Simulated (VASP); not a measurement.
Mg3BiSb, 5 atoms in the cell. It takes space group P3m1 (No. 156, trigonal). Conventional cell: a = 4.616 Å, b = 4.616 Å, c = 7.322 Å, α = 90.00°, β = 90.00°, γ = 120.00°. Within 4.1 Å of Mg (site symmetry 3m) lie 3 Sb at 3.13 Å and 3 Bi at 3.15 Å and 6 Mg at 3.75 to 3.84 Å. Mg (site symmetry 3m) has 3 Sb at 2.85 Å and 1 Bi at 3.01 Å and 6 Mg at 3.29 to 3.75 Å within 3.8 Å. Within 3.9 Å of Mg (site symmetry 3m) lie 3 Bi at 2.88 Å and 1 Sb at 2.92 Å and 6 Mg at 3.29 to 3.84 Å. Within 3.7 Å of Sb (site symmetry 3m) lie 7 Mg at 2.85 to 3.13 Å. Bi (site symmetry 3m) has 7 Mg at 2.88 to 3.15 Å within 3.8 Å. 

```yaml
Program: VASP 6.6.1
Task: single point
Functional: PBEsol
Potentials_or_basis: VASP PAW PBE potentials, release 64 (Mg, Sb, Bi_d)
Cutoff: 600 eV
k_mesh: 6 × 6 × 2
Occupations: gaussian, width 0.01 eV
Spin: no spin polarisation
Dipole_correction: no
Further_INCAR_settings: ALGO = Normal; EDIFF = 1e-06; NBANDS = 21
```

Potentials or basis: VASP PAW PBE potentials, release 64 (Mg, Sb, Bi_d).

Launch:

```bash
$ cat potpaw_PBE.64/Mg/POTCAR potpaw_PBE.64/Sb/POTCAR potpaw_PBE.64/Bi_d/POTCAR > POTCAR
$ mpirun -np 1 vasp_std > vasp.out
```

Hardware: 1 thread of Intel Xeon 8481C, with other jobs on the host.

Task: How long does it take, and how much memory?

Result: Wall time 67 s on 1 thread of Intel Xeon 8481C (shared host), peak memory 0.32 GiB. Counts: scf iterations 12, k points 14.
